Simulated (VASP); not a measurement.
# CdTe (P1) in VASP: relaxation of cell and atoms with PBEsol

Aim: the relaxation of cell and atoms of CdTe with PBEsol.

Everything below comes from runs of VASP 6.6.1. Logs are shortened: lines on timing, memory, paths and dates and some standing lists are left out, and cuts for length are marked.

### 1 The cell of the first run

The typed cell holds 16 atoms: a = 9.080 Å, b = 9.069 Å, c = 9.033 Å, α = 61.49°, β = 61.31°, γ = 60.92°.

### 2 Relaxation of cell and atoms, PBEsol

INCAR

```
PREC = Accurate
ENCUT = 600
EDIFF = 1E-7
ISMEAR = -1
SIGMA = 0.05
LREAL = Auto
LASPH = T
NELM = 60
ALGO = Normal
ISIF = 3
LWAVE = F
LCHARG = F
GGA = PS
IBRION = 2
NSW = 100
EDIFFG = -0.01
```

KPOINTS

```
Automatic mesh
0
Gamma
  2 2 2
```

POSCAR

```
CdTe
1.0
   -0.1190454229      6.3952473456      6.4450515410
    6.3761904865     -0.1215116733      6.4475177913
    6.3757828101      6.3973059196     -0.1211039969
Cd Te
8 8
Direct
    0.0128133773     -0.0110521892      0.0010450828
   -0.0091383621      0.0112694579      0.4946731286
   -0.0124935625      0.5000649784      0.0082311691
    0.0057070578      0.4838934499      0.5085149553
    0.4985240797      0.0035913725      0.0093759409
    0.4976684375     -0.0008592461      0.5117737744
    0.4901241765      0.4841792153      0.0109905314
    0.5126091288      0.5063992648      0.4869134406
    0.1264279765      0.1210771531      0.1166845295
    0.1274723583      0.1227245550      0.6187983293
    0.1293611735      0.6303888943      0.1186185250
    0.1145412430      0.6300208055      0.6147610213
    0.6145082012      0.1399971075      0.1202459298
    0.6262593308      0.1262863220      0.6260149355
    0.6273843903      0.6247998680      0.1345233987
    0.6102514003      0.6353844672      0.6324533571
```

Potentials or basis: VASP PAW PBE potentials, release 64 (Cd, Te).

Command:

```console
$ cat potpaw_PBE.64/Cd/POTCAR potpaw_PBE.64/Te/POTCAR > POTCAR
$ mpirun -np 1 vasp_std > vasp.out
```

OUTCAR:

```text
PREC = Accurate
   ENCUT = 600
   EDIFF = 1E-7
   ISMEAR = -1
   LREAL = Auto
   LASPH = T
   NELM = 60
   ISIF = 3
   GGA = PS
   IBRION = 2
   NSW = 100
   EDIFFG = -0.01

 ion  position               nearest neighbor table
   1  0.013  0.989  0.001-   9 2.65  11 2.69  10 2.87  13 3.00
   2  0.991  0.011  0.495-  10 2.73  14 2.74   9 2.84  12 2.86
   3  0.988  0.500  0.008-  15 2.71  11 2.81   9 2.85  12 2.96
   4  0.006  0.484  0.509-  12 2.66  10 2.71  11 2.94  16 2.97
   5  0.499  0.004  0.009-  13 2.67   9 2.80  15 2.85  14 2.88
   6  0.498  0.999  0.512-  14 2.71  16 2.73  10 2.78  13 2.94
[... 8 lines left out ...]
  15  0.627  0.625  0.135-   8 2.65   3 2.71   5 2.85   7 2.94
  16  0.610  0.635  0.632-   6 2.73   8 2.73   7 2.86   4 2.97

  Warning from LATTYP: Got some problem with cell dimensions!
  Tried to take original basis but could not verify dimensions!
  LATTYP: Found a triclinic cell.
 ALAT       =    15.9780737639
 B/A-ratio  =     0.5791864707
 C/A-ratio  =     0.8056114860
 COS(alpha) =     0.0000390665
 COS(beta)  =     0.4102806551
 COS(gamma) =     0.8666123572

  Lattice vectors:

 A1 = (  -6.4956435858,  13.0355766118,  -6.5710880385)
 A2 = (  -0.0004076764,   6.5188175929,  -6.5686217882)
 A3 = ( -12.8710187195,   0.1194530993,   0.1186377466)

Analysis of symmetry for initial positions (statically):
=====================================================================
 Subroutine PRICEL returns:
 Original cell was already a primitive cell.

 Routine SETGRP: Setting up the symmetry group for a
 triclinic supercell.

 Subroutine GETGRP returns: Found  1 space group operations
 (whereof  1 operations were pure point group operations)
 out of a pool of  2 trial point group operations.

The static configuration has the point symmetry C_1 .

Analysis of symmetry for dynamics (positions and initial velocities):
=====================================================================
 Subroutine PRICEL returns:
 Original cell was already a primitive cell.

 Routine SETGRP: Setting up the symmetry group for a
 triclinic supercell.

 Subroutine GETGRP returns: Found  1 space group operations
 (whereof  1 operations were pure point group operations)
 out of a pool of  2 trial point group operations.

The dynamic configuration has the point symmetry C_1 .

 Subroutine INISYM returns: Found  1 space group operations
 (whereof  1 operations are pure point group operations),
 and found     1 'primitive' translations

----------------------------------------------------------------------------------------

                                     Primitive cell

  volume of cell :     540.6321

  direct lattice vectors                    reciprocal lattice vectors
    -0.119045423  6.395247346  6.445051541    -0.076266331  0.077465163  0.076882545
     6.376190486 -0.121511673  6.447517791     0.077696931 -0.075981116  0.076829098
     6.375782810  6.397305920 -0.121103997     0.077717580  0.077432365 -0.075398498

  length of vectors
     9.080311106  9.068685455  9.032762349     0.133147777  0.133088893  0.133119221

  position of ions in fractional coordinates (direct lattice)
     0.012813377  0.988947811  0.001045083
     0.990861638  0.011269458  0.494673129
     0.987506438  0.500064978  0.008231169
     0.005707058  0.483893450  0.508514955
     0.498524080  0.003591372  0.009375941
     0.497668438  0.999140754  0.511773774
[... 8 lines left out ...]
     0.627384390  0.624799868  0.134523399
     0.610251400  0.635384467  0.632453357

  ion indices of the primitive-cell ions
   primitive index   ion index
                 1           1
                 2           2
                 3           3
                 4           4
                 5           5
                 6           6
[... 8 lines left out ...]
                15          15
                16          16

----------------------------------------------------------------------------------------

 KPOINTS: Automatic mesh

Automatic generation of k-mesh.
 Grid dimensions read from file:
 generate k-points for:    2    2    2

 Generating k-lattice:

  Cartesian coordinates                     Fractional coordinates (reciprocal lattice)
    -0.038133166  0.038732582  0.038441272     0.500000000  0.000000000 -0.000000000
     0.038848465 -0.037990558  0.038414549     0.000000000  0.500000000  0.000000000
     0.038858790  0.038716183 -0.037699249     0.000000000  0.000000000  0.500000000

  Length of vectors
     0.066573888  0.066544446  0.066559610

  Shift w.r.t. Gamma in fractional coordinates (k-lattice)
     0.000000000  0.000000000  0.000000000

 Subroutine IBZKPT returns following result:
 ===========================================

 Found      8 irreducible k-points:

 Following reciprocal coordinates:
            Coordinates               Weight
  0.000000  0.000000  0.000000      1.000000
  0.500000 -0.000000 -0.000000      1.000000
  0.000000  0.500000  0.000000      1.000000
  0.500000  0.500000  0.000000      1.000000
 -0.000000  0.000000  0.500000      1.000000
  0.500000 -0.000000  0.500000      1.000000
 -0.000000  0.500000  0.500000      1.000000
  0.500000  0.500000  0.500000      1.000000
   k-points           NKPTS =      8   k-points in BZ     NKDIM =      8   number of bands    NBANDS=     86
   number of dos      NEDOS =    301   number of ions     NIONS =     16
   total plane-waves  NPLWV = 414720
   dimension x,y,z NGX =    80 NGY =   72 NGZ =   72
   dimension x,y,z NGXF=   160 NGYF=  144 NGZF=  144
   ions per type =               8   8
   NGX,Y,Z   is equivalent  to a cutoff of  14.65, 13.20, 13.25 a.u.
   NGXF,Y,Z  is equivalent  to a cutoff of  29.29, 26.40, 26.50 a.u.
 SYSTEM =  unknown system
   PREC   = accura    normal or accurate (medium, high low for compatibility)
   ISTART =      0    job   : 0-new  1-cont  2-samecut
   ICHARG =      2    charge: 1-file 2-atom 10-const
   ISPIN  =      1    spin polarized calculation?
   LNONCOLLINEAR =      F non collinear calculations
   LSORBIT =      F    spin-orbit coupling
   LASPH  =      T    aspherical Exc in radial PAW
   ENCUT  =  600.0 eV  44.10 Ry    6.64 a.u.  18.14 18.11 18.04*2*pi/ulx,y,z
   NELM   =     60;   NELMIN=  2; NELMDL= -5     # of ELM steps
   EDIFF  = 0.1E-06   stopping-criterion for ELM
   LREAL  =      T    real-space projection
   EDIFFG = -.1E-01   stopping-criterion for IOM
   NSW    =    100    number of steps for IOM
   IBRION =      2    ionic relax: 0-MD 1-quasi-New 2-CG
   NFREE  =      1    steps in history (QN), initial steepest desc. (CG)
   ISIF   =      3    stress and relaxation
   ISYM   =      2    0-nonsym 1-usesym 2-fastsym
   POTIM  = 0.5000    time-step for ionic-motion
   TEBEG  =    0.0;   TEEND  =   0.0 temperature during run
   PSTRESS=    0.0 pullay stress
   NELECT =     144.0000    total number of electrons
   NUPDOWN=      -1.0000    fix difference up-down
   EMIN   =  10.00;   EMAX   =-10.00  energy-range for DOS
   EFERMI =   0.00;   METHOD = LEGACY
   ISMEAR =    -1;   SIGMA  =   0.05  broadening in eV -4-tet -1-fermi 0-gaus
   EFERMI_NEDOS =   21; number of points for ismear=-14 and -15
   IALGO  =     38    algorithm
   IMIX   =      4    mixing-type and parameters
     AMIX     =   0.40;   BMIX     =  1.00
     AMIX_MAG =   1.60;   BMIX_MAG =  1.00
  volume/ion in A,a.u.               =      33.79       228.02
  Fermi-wavevector in a.u.,A,eV,Ry     =   1.053323  1.990493 15.095529  1.109490
  Thomas-Fermi vector in A             =   2.188441
   LORBIT       =      0    0 simple, 1 ext, 2 COOP (PROOUT), +10 PAW based schemes
   GGA     = PS    functional components
   LHFCALC =     F    Hartree Fock is set to
   AEXX    =    0.0000 exact exchange contribution
   IVDW    =     0    specifies the selected vdW correction
   LEPSILON=     F    determine dielectric tensor
   LRPA    =     F    only Hartree local field effects (RPA)
 conjugate gradient relaxation of ions
 non-spin polarized calculation
  energy-cutoff  :      600.00
  volume of cell :      540.63
 maximum number of plane-waves:     18076
 NGX is ok and might be reduce to    80
   NGX = 37   NGY = 37   NGZ = 37

--------------------------------------- Ionic step        1  -------------------------------------------

 number of electron     144.0000004 magnetization

 Free energy of the ion-electron system (eV)
  ---------------------------------------------------
  ext. energy  EPLUGINS =         0.00000000
  ---------------------------------------------------
  free energy    TOTEN  =       -42.58705538 eV

  energy without entropy =      -42.58661527  energy(sigma->0) =      -42.58683533

------------------------ aborting loop because EDIFF is reached ----------------------------------------

  FORCE on cell =-STRESS in cart. coord.  units (eV):
  Direction    XX          YY          ZZ          XY          YZ          ZX
  --------------------------------------------------------------------------------------
  -------------------------------------------------------------------------------------
  Total        5.8643565      5.0715824      4.9962381      0.9699372      2.3192799      5.0912866
  in kB       17.3791728     15.0297661     14.8064815      2.8744340      6.8732461     15.0881600
  external PRESSURE =      15.7384735 kB  Pullay stress =       0.0000000 kB
[... 131 lines left out ...]
  FREE ENERGIE OF THE ION-ELECTRON SYSTEM (eV)
  ---------------------------------------------------
  free  energy   TOTEN  =       -43.1640222994 eV

  energy  without entropy=      -43.1622234358  energy(sigma->0) =      -43.16312287

[... ionic steps 4 to 26 ...]

--------------------------------------- Ionic step       27  -------------------------------------------

 number of electron     144.0000003 magnetization

------------------------ aborting loop because EDIFF is reached ----------------------------------------

  FORCE on cell =-STRESS in cart. coord.  units (eV):
  Direction    XX          YY          ZZ          XY          YZ          ZX
  --------------------------------------------------------------------------------------
  -------------------------------------------------------------------------------------
  Total       -0.0500097     -0.0342692     -0.0700232     -0.0201160      0.0579744     -0.0027764
  in kB       -0.1452920     -0.0995614     -0.2034366     -0.0584424      0.1684316     -0.0080663
  external PRESSURE =      -0.1494300 kB  Pullay stress =       0.0000000 kB
[... 85 lines left out ...]
  energy  without entropy=      -43.3919915487  energy(sigma->0) =      -43.39233286

--------------------------------------- Ionic step       29  -------------------------------------------

 number of electron     144.0000003 magnetization

 Free energy of the ion-electron system (eV)
  ---------------------------------------------------
  ext. energy  EPLUGINS =         0.00000000
  ---------------------------------------------------
  free energy    TOTEN  =       -43.39268395 eV

  energy without entropy =      -43.39199761  energy(sigma->0) =      -43.39234078

 E-fermi :   2.4614     XC(G=0):  -8.7128

 val. band max:        2.1312856803   @ k =   0.0000   0.0000   0.0000
 cond. band min:       2.7389996111   @ k =   0.0000   0.0000   0.0000
 fundamental gap:      0.6077139308
 Fermi energy:         2.4613613006

 k-point     1 :       0.0000    0.0000    0.0000
  band No.  band energies     occupation
      1      -9.0087      2.00000
      2      -8.6147      2.00000
      3      -8.6143      2.00000
      4      -8.6142      2.00000
      5      -8.6140      2.00000
      6      -8.4943      2.00000
[... 685 lines left out ...]
     83       6.5309      0.00000
     84       6.5323      0.00000
 [bands above 84 left out]

------------------------ aborting loop because EDIFF is reached ----------------------------------------

  FORCE on cell =-STRESS in cart. coord.  units (eV):
  Direction    XX          YY          ZZ          XY          YZ          ZX
  --------------------------------------------------------------------------------------
  -------------------------------------------------------------------------------------
  Total        0.0279480      0.0201488      0.0095579     -0.0033303      0.0107730     -0.0113588
  in kB        0.0812343      0.0585652      0.0277812     -0.0096799      0.0313131     -0.0330157
  external PRESSURE =       0.0558602 kB  Pullay stress =       0.0000000 kB
[... 31 lines left out ...]
  FREE ENERGIE OF THE ION-ELECTRON SYSTEM (eV)
  ---------------------------------------------------
  free  energy   TOTEN  =       -43.3926839468 eV

  energy  without entropy=      -43.3919976091  energy(sigma->0) =      -43.39234078

 reached required accuracy - stopping structural energy minimisation
```

It took 2.6 h on 1 thread of Intel Xeon 6975P-C (Granite Rapids), shared host; peak memory 1 GiB.

Results:

| Quantity | Value |
| --- | --- |
| Free energy | -43.3927 eV |
| Relaxed volume | 34.45 Å³/atom |
| Relaxed cell | a = 9.208 Å, b = 9.206 Å, c = 9.204 Å, α = 59.98°, β = 59.95°, γ = 59.95° |
| Space group after relaxing (to 0.1 Å) | F-43m (No. 216) |
| Energy gained by relaxing | 50.4 meV/atom |
| Ionic steps | 29 |
| Pressure after relaxing | 0.0 GPa |
| Largest force after relaxing | 0.010 eV/Å |
| Band gap on the k mesh | 0.61 eV |

Forces in eV/Å, atoms in the order of the input:
```
Cd   0.006  0.001  0.004
Cd   0.004 -0.002  0.001
Cd  -0.001  0.001  0.001
Cd   0.000  0.002  0.001
Cd  -0.001  0.000  0.002
Cd  -0.005 -0.002  0.003
Cd   0.005 -0.005  0.000
Cd  -0.003 -0.001  0.004
Te  -0.007  0.004 -0.005
Te   0.003 -0.001 -0.001
Te   0.000 -0.002  0.006
Te  -0.003  0.002 -0.003
Te  -0.001 -0.004 -0.003
Te  -0.001  0.001 -0.006
Te   0.005  0.005  0.000
Te  -0.002  0.001 -0.004
```

Step by step:
```csv
step,energy change (eV),largest force (eV/Å),pressure (GPa),volume (Å³)
1,0.0000,1.7371,1.57,540.63
2,-0.5747,0.5507,-0.94,566.86
3,-0.5770,0.5226,-1.06,568.62
4,-0.7412,0.2882,-0.22,554.62
5,-0.7652,0.2349,0.31,547.09
6,-0.7912,0.1390,0.07,550.15
7,-0.7919,0.1583,0.02,550.73
8,-0.7968,0.0918,-0.03,551.43
9,-0.7992,0.0512,-0.08,552.21
10,-0.7992,0.0568,-0.09,552.34
11,-0.8008,0.0437,0.05,550.45
12,-0.8008,0.0438,0.06,550.40
13,-0.8017,0.0314,0.00,551.06
14,-0.8018,0.0367,-0.02,551.48
15,-0.8025,0.0268,-0.01,551.29
16,-0.8027,0.0410,0.01,551.13
17,-0.8033,0.0319,0.01,551.11
18,-0.8037,0.0479,0.02,551.06
19,-0.8038,0.0394,0.01,551.08
20,-0.8046,0.0283,-0.02,551.55
21,-0.8047,0.0242,-0.03,551.71
22,-0.8052,0.0196,0.03,550.81
23,-0.8052,0.0200,0.03,550.78
24,-0.8054,0.0227,-0.01,551.31
25,-0.8054,0.0189,0.01,551.18
26,-0.8056,0.0112,-0.02,551.51
27,-0.8056,0.0112,-0.01,551.47
28,-0.8056,0.0152,0.01,551.10
29,-0.8056,0.0096,0.01,551.22
```

Final structure:
```
Cd Te
1.0
     0.00367    6.51136    6.51138
     6.50805    0.00434    6.51126
     6.50587    6.50990    0.00333
Cd Te
8 8
Direct
  0.99889 0.99800 0.00057
  0.99870 0.00075 0.49827
  0.99779 0.50087 0.99856
  0.99790 0.49898 0.50075
  0.49837 0.00228 0.00157
  0.49804 0.00093 0.50333
  0.49838 0.50011 0.00293
  0.49816 0.50218 0.50148
  0.12326 0.12581 0.12341
  0.12322 0.12398 0.62546
  0.12320 0.62323 0.12567
  0.12318 0.62575 0.62358
  0.62371 0.12527 0.12795
  0.62347 0.12708 0.62624
  0.62288 0.62700 0.12621
  0.62286 0.62595 0.62765
```

Caveat: semilocal functionals underestimate gaps, and a narrow one can read as zero; the PAW data sets were made with another functional, which shifts forces and pressure a little; spin-orbit coupling is left out, which moves the levels of the heavy elements.
